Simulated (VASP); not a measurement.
# BN (Fmm2) in VASP: relaxation of cell and atoms with PBEsol-based global hybrid with 25 % exact exchange

Aim: the relaxation of cell and atoms of BN with PBEsol-based global hybrid with 25 % exact exchange.

Everything below comes from runs of VASP 6.6.1. Logs are shortened: lines on timing, memory, paths and dates and some standing lists are left out, and cuts for length are marked.

### Step 1. The cell of the first run

Symmetry: Fmm2, No. 42, orthorhombic system. Conventional cell: a = 2.503 Å, b = 6.991 Å, c = 4.332 Å, α = 90.00°, β = 90.00°, γ = 90.00°. N (site symmetry mm2) has 3 B at 1.44 Å within 1.9 Å. Within 1.9 Å of B (site symmetry mm2) lie 3 N at 1.44 Å.

### Step 2. Relaxation of cell and atoms, PBEsol-based global hybrid with 25 % exact exchange

The input, POSCAR:

```
BN
1.0
    0.0000000000      3.4953158300      2.1660912400
    1.2516321000      0.0000000000      2.1660912400
    1.2516321000      3.4953158300      0.0000000000
N B
1 1
Direct
    0.6666513400      0.6666513400      0.3333486600
    0.0000486500      0.0000486500      0.9999513500
```

The input, INCAR.step1:

```
ALGO     = Normal         # electronic algorithm
EDIFF    = 1E-5           # SCF threshold, eV
ENCUT    = 600            # plane-wave cutoff, eV
GGA      = PE             # functional
ISMEAR   = -1             # smearing method
KPAR     = 4            
LASPH    = True           # aspherical terms in the spheres
LCHARG   = False          # write CHGCAR
LREAL    = False          # projectors in reciprocal space
LWAVE    = True           # write WAVECAR
NBANDS   = 11             # bands
NELM     = 100            # most SCF steps
PREC     = Accurate       # precision mode
SIGMA    = 0.05           # smearing width, eV
```

The input, INCAR.step2:

```
AEXX     = 0.25           # exact-exchange fraction
ALGO     = Normal         # electronic algorithm
EDIFF    = 1E-6           # SCF threshold, eV
EDIFFG   = -0.01          # ionic threshold
ENCUT    = 600            # plane-wave cutoff, eV
GGA      = PS             # functional
IBRION   = 2              # ionic algorithm
ISIF     = 3              # what is computed and relaxed
ISMEAR   = -1             # smearing method
ISTART   = 1            
KPAR     = 4            
LASPH    = True           # aspherical terms in the spheres
LCHARG   = False          # write CHGCAR
LHFCALC  = True           # exact exchange
LREAL    = False          # projectors in reciprocal space
LWAVE    = False          # write WAVECAR
NELM     = 100            # most SCF steps
NSW      = 60             # ionic steps
PREC     = Accurate       # precision mode
PRECFOCK = Normal       
SIGMA    = 0.05           # smearing width, eV
```

The input, KPOINTS:

```
k-points
0
Gamma
  7 7 7
```

Potentials or basis: VASP PAW PBE potentials, release 64 (N, B).

The run is started by

```sh
> cat potpaw_PBE.64/N/POTCAR potpaw_PBE.64/B/POTCAR > POTCAR
> cp INCAR.step1 INCAR
> mpirun -np 4 vasp_std > vasp.out
> cp INCAR.step2 INCAR
> mpirun -np 4 vasp_std > vasp.out
```

OUTCAR:

```text
AEXX = 0.25
   EDIFF = 1E-6
   EDIFFG = -0.01
   ENCUT = 600
   GGA = PS
   IBRION = 2
   ISIF = 3
   ISMEAR = -1
   ISTART = 1
   LASPH = True
   LHFCALC = True
   LREAL = False
   NELM = 100
   NSW = 60
   PREC = Accurate
   PRECFOCK = Normal

 ion  position               nearest neighbor table
   1  0.667  0.667  0.333-   2 1.44   2 1.44   2 1.44
   2  0.000  0.000  1.000-   1 1.44   1 1.44   1 1.44

  LATTYP: Found a face centered orthorhombic cell.
 ALAT       =     2.5032642000
 B/A-ratio  =     1.7306133647
 C/A-ratio  =     2.7926064137

  Lattice vectors:

 A1 = (   0.0000000000,   3.4953158300,   2.1660912400)
 A2 = (  -1.2516321000,   3.4953158300,   0.0000000000)
 A3 = (  -1.2516321000,   0.0000000000,   2.1660912400)

Analysis of symmetry for initial positions (statically):
=====================================================================
 Subroutine PRICEL returns:
 Original cell was already a primitive cell.

 Routine SETGRP: Setting up the symmetry group for a
 face centered orthorhombic supercell.

 Subroutine GETGRP returns: Found  4 space group operations
 (whereof  4 operations were pure point group operations)
 out of a pool of  8 trial point group operations.

The static configuration has the point symmetry C_2v.

Analysis of symmetry for dynamics (positions and initial velocities):
=====================================================================
 Subroutine PRICEL returns:
 Original cell was already a primitive cell.

 Routine SETGRP: Setting up the symmetry group for a
 face centered orthorhombic supercell.

 Subroutine GETGRP returns: Found  4 space group operations
 (whereof  4 operations were pure point group operations)
 out of a pool of  8 trial point group operations.

The dynamic configuration has the point symmetry C_2v.

 Subroutine INISYM returns: Found  4 space group operations
 (whereof  4 operations are pure point group operations),
 and found     1 'primitive' translations

----------------------------------------------------------------------------------------

                                     Primitive cell

  volume of cell :      18.9526

  direct lattice vectors                    reciprocal lattice vectors
     0.000000000  3.495315830  2.166091240    -0.399478409  0.143048590  0.230830535
     1.251632100  0.000000000  2.166091240     0.399478409 -0.143048590  0.230830535
     1.251632100  3.495315830  0.000000000     0.399478409  0.143048590 -0.230830535

  length of vectors
     4.112077822  2.501706252  3.712656147     0.483041027  0.483041027  0.483041027

  position of ions in fractional coordinates (direct lattice)
     0.666651340  0.666651340  0.333348660
     0.000048650  0.000048650  0.999951350

  ion indices of the primitive-cell ions
   primitive index   ion index
                 1           1
                 2           2

----------------------------------------------------------------------------------------

 KPOINTS: k-points

Automatic generation of k-mesh.
 Grid dimensions read from file:
 generate k-points for:    7    7    7

 Generating k-lattice:

  Cartesian coordinates                     Fractional coordinates (reciprocal lattice)
    -0.057068344  0.020435513  0.032975791     0.142857143  0.000000000  0.000000000
     0.057068344 -0.020435513  0.032975791     0.000000000  0.142857143  0.000000000
     0.057068344  0.020435513 -0.032975791     0.000000000  0.000000000  0.142857143

  Length of vectors
     0.069005861  0.069005861  0.069005861

  Shift w.r.t. Gamma in fractional coordinates (k-lattice)
     0.000000000  0.000000000  0.000000000

 Subroutine IBZKPT returns following result:
 ===========================================

 Found     64 irreducible k-points:

 Following reciprocal coordinates:
            Coordinates               Weight
  0.000000  0.000000  0.000000      1.000000
  0.142857 -0.000000  0.000000      8.000000
  0.285714  0.000000 -0.000000      8.000000
  0.428571 -0.000000 -0.000000      8.000000
  0.142857  0.142857  0.000000      2.000000
  0.285714  0.142857 -0.000000      8.000000
[... 16 lines left out ...]
  0.000000  0.142857  0.142857      2.000000
  0.285714  0.142857  0.142857      4.000000
 [... further k-points ...]
   k-points           NKPTS =     64   k-points in BZ     NKDIM =    343   number of bands    NBANDS=      8
   number of dos      NEDOS =    301   number of ions     NIONS =      2
   total plane-waves  NPLWV =  21600
   dimension x,y,z NGX =    36 NGY =   20 NGZ =   30
   dimension x,y,z NGXF=    72 NGYF=   40 NGZF=   60
   ions per type =               1   1
   NGX,Y,Z   is equivalent  to a cutoff of  14.55, 13.29, 13.43 a.u.
   NGXF,Y,Z  is equivalent  to a cutoff of  29.11, 26.58, 26.87 a.u.
 SYSTEM =  unknown system
   PREC   = accura    normal or accurate (medium, high low for compatibility)
   ISTART =      1    job   : 0-new  1-cont  2-samecut
   ICHARG =      0    charge: 1-file 2-atom 10-const
   ISPIN  =      1    spin polarized calculation?
   LNONCOLLINEAR =      F non collinear calculations
   LSORBIT =      F    spin-orbit coupling
   LASPH  =      T    aspherical Exc in radial PAW
   ENCUT  =  600.0 eV  44.10 Ry    6.64 a.u.   8.21  5.00  7.42*2*pi/ulx,y,z
   NELM   =    100;   NELMIN=  2; NELMDL=  0     # of ELM steps
   EDIFF  = 0.1E-05   stopping-criterion for ELM
   LREAL  =      F    real-space projection
   EDIFFG = -.1E-01   stopping-criterion for IOM
   NSW    =     60    number of steps for IOM
   IBRION =      2    ionic relax: 0-MD 1-quasi-New 2-CG
   NFREE  =      1    steps in history (QN), initial steepest desc. (CG)
   ISIF   =      3    stress and relaxation
   ISYM   =      3    0-nonsym 1-usesym 2-fastsym
   POTIM  = 0.5000    time-step for ionic-motion
   TEBEG  =    0.0;   TEEND  =   0.0 temperature during run
   PSTRESS=    0.0 pullay stress
   NELECT =       8.0000    total number of electrons
   NUPDOWN=      -1.0000    fix difference up-down
   EMIN   =  10.00;   EMAX   =-10.00  energy-range for DOS
   EFERMI =   0.00;   METHOD = LEGACY
   ISMEAR =    -1;   SIGMA  =   0.05  broadening in eV -4-tet -1-fermi 0-gaus
   EFERMI_NEDOS =   21; number of points for ismear=-14 and -15
   IALGO  =     38    algorithm
   IMIX   =      1    mixing-type and parameters
     AMIX     =   0.40;   BMIX     =  1.00
     AMIX_MAG =   1.60;   BMIX_MAG =  1.00
  volume/ion in A,a.u.               =       9.48        63.95
  Fermi-wavevector in a.u.,A,eV,Ry     =   1.228047  2.320672 20.518928  1.508099
  Thomas-Fermi vector in A             =   2.362987
   LORBIT       =      0    0 simple, 1 ext, 2 COOP (PROOUT), +10 PAW based schemes
   GGA     = PS    functional components
   LHFCALC =     T    Hartree Fock is set to
   PRECFOCK=normal    Normal, Fast or Accurate (Low or Medium for compatibility)
   ENCUT4O =  -1.0   cutoff for four orbital integrals eV
   NKREDX  =     1    reduce k-point grid by
   NKREDY  =     1    reduce k-point grid by
   NKREDZ  =     1    reduce k-point grid by
   AEXX    =    0.2500 exact exchange contribution
   HFSCREEN=    0.0000 screening length (either q_TF or 0.3 A-1)
   HFSCREENC=   0.0000 screening length for correlation (either q_TF or 0.3 A-1)
   ENCUTFOCK=  -1.0 apply spherical cutoff to Coloumb kernel
   IVDW    =     0    specifies the selected vdW correction
   LEPSILON=     F    determine dielectric tensor
   LRPA    =     F    only Hartree local field effects (RPA)
 conjugate gradient relaxation of ions
 non-spin polarized calculation
  energy-cutoff  :      600.00
  volume of cell :       18.95
 maximum number of plane-waves:       646
 NGX is ok and might be reduce to    36

--------------------------------------- Ionic step        1  -------------------------------------------

 number of electron       8.0000000 magnetization

 Free energy of the ion-electron system (eV)
  ---------------------------------------------------
  ext. energy  EPLUGINS =         0.00000000
  ---------------------------------------------------
  free energy    TOTEN  =       -21.87247932 eV

  energy without entropy =      -21.87247932  energy(sigma->0) =      -21.87247932

------------------------ aborting loop because EDIFF is reached ----------------------------------------

  FORCE on cell =-STRESS in cart. coord.  units (eV):
  Direction    XX          YY          ZZ          XY          YZ          ZX
  --------------------------------------------------------------------------------------
  -------------------------------------------------------------------------------------
  Total       -0.5780026     -0.0102707     -0.5766646      0.0000000      0.0000000      0.0000000
  in kB      -48.8619157     -0.8682417    -48.7488080      0.0000000      0.0000000      0.0000000
  external PRESSURE =     -32.8263218 kB  Pullay stress =       0.0000000 kB
[... 57 lines left out ...]
  energy  without entropy=      -21.8635200595  energy(sigma->0) =      -21.86352006

--------------------------------------- Ionic step        3  -------------------------------------------

 number of electron       8.0000000 magnetization

 Free energy of the ion-electron system (eV)
  ---------------------------------------------------
  ext. energy  EPLUGINS =         0.00000000
  ---------------------------------------------------
  free energy    TOTEN  =       -21.87512520 eV

  energy without entropy =      -21.87512520  energy(sigma->0) =      -21.87512520

 E-fermi :   1.6418     XC(G=0):  -7.8734

 val. band max:        0.5947399831   @ k =   0.4286  -0.4286   0.1429
 cond. band min:       6.7332532376   @ k =   0.0000   0.4286   0.4286
 fundamental gap:      6.1385132544
 Fermi energy:         1.6417750477

 k-point     1 :       0.0000    0.0000    0.0000
  band No.  band energies     occupation
      1     -18.9935      2.00000
      2      -4.2655      2.00000
      3      -0.8870      2.00000
      4      -0.8869      2.00000
      5       7.3265      0.00000
      6      14.8834      0.00000
      7      14.9616      0.00000
      8      16.9045      0.00000
[... 243 lines left out ...]
 k-point    24 :       0.2857    0.1429    0.1429
  band No.  band energies     occupation
      1     -18.5223      2.00000
      2      -4.0996      2.00000
      3      -2.5512      2.00000
      4      -1.6461      2.00000
      5       8.8169      0.00000
      6      14.5785      0.00000
      7      15.6549      0.00000
      8      16.7443      0.00000

 [... further k-points ...]

------------------------ aborting loop because EDIFF is reached ----------------------------------------

  FORCE on cell =-STRESS in cart. coord.  units (eV):
  Direction    XX          YY          ZZ          XY          YZ          ZX
  --------------------------------------------------------------------------------------
  -------------------------------------------------------------------------------------
  Total        0.0009400     -0.0147977     -0.0049906      0.0000000      0.0000000      0.0000000
  in kB        0.0801886     -1.2623811     -0.4257487      0.0000000      0.0000000      0.0000000
  external PRESSURE =      -0.5359804 kB  Pullay stress =       0.0000000 kB
[... 17 lines left out ...]
  FREE ENERGIE OF THE ION-ELECTRON SYSTEM (eV)
  ---------------------------------------------------
  free  energy   TOTEN  =       -21.8751252024 eV

  energy  without entropy=      -21.8751252024  energy(sigma->0) =      -21.87512520

 reached required accuracy - stopping structural energy minimisation
```

Wall time 57 min (4 MPI ranks of Oxide Virtual Turin-like, shared host); peak memory 0.15 GiB.

What came out:

| Property | Result |
| --- | --- |
| Free energy | -21.8751 eV |
| Relaxed volume | 9.39 Å³/atom |
| Relaxed cell | a = 4.107 Å, b = 2.490 Å, c = 3.710 Å, α = 80.33°, β = 36.71°, γ = 62.96° |
| Space group after relaxing (to 0.1 Å) | Fmm2 (No. 42) |
| Energy gained by relaxing | 1.3 meV/atom |
| Ionic steps | 3 |
| Pressure after relaxing | -0.1 GPa |
| Largest force after relaxing | 0.004 eV/Å |
| Band gap on the k mesh | 6.14 eV (least direct gap 7.22 eV) |

Forces on the atoms (eV/Å):
```
N    0.000  0.000  0.004
B    0.000  0.000 -0.004
```

The path:
```tsv
step	energy change (eV)	largest force (eV/Å)	pressure (GPa)	volume (Å³)
1	0.0000	0.0104	-3.28	18.95
2	0.0090	0.0368	7.14	18.42
3	-0.0026	0.0035	-0.05	18.78
```

Final structure:
```
N B
1.0
     0.00000    3.49504    2.15635
     1.24599    0.00000    2.15635
     1.24599    3.49504    0.00000
N B
1 1
Direct
  0.66661 0.66661 0.33339
  0.00008 0.00008 0.99992
```

Levels at points of the mesh, in eV from the valence-band top:
| k point | band 1 | band 2 | band 3 | band 4 | band 5 | band 6 | band 7 | band 8 |
| --- | --- | --- | --- | --- | --- | --- | --- | --- |
| (0.00, 0.00, 0.00) | -19.59 | -4.86 | -1.48 | -1.48 | 6.73 | 14.29 | 14.37 | 16.31 |

Caveat: the k points lie up to 0.44 Å⁻¹ apart in the final cell; the PAW data sets were made with another functional, which shifts forces and pressure a little.
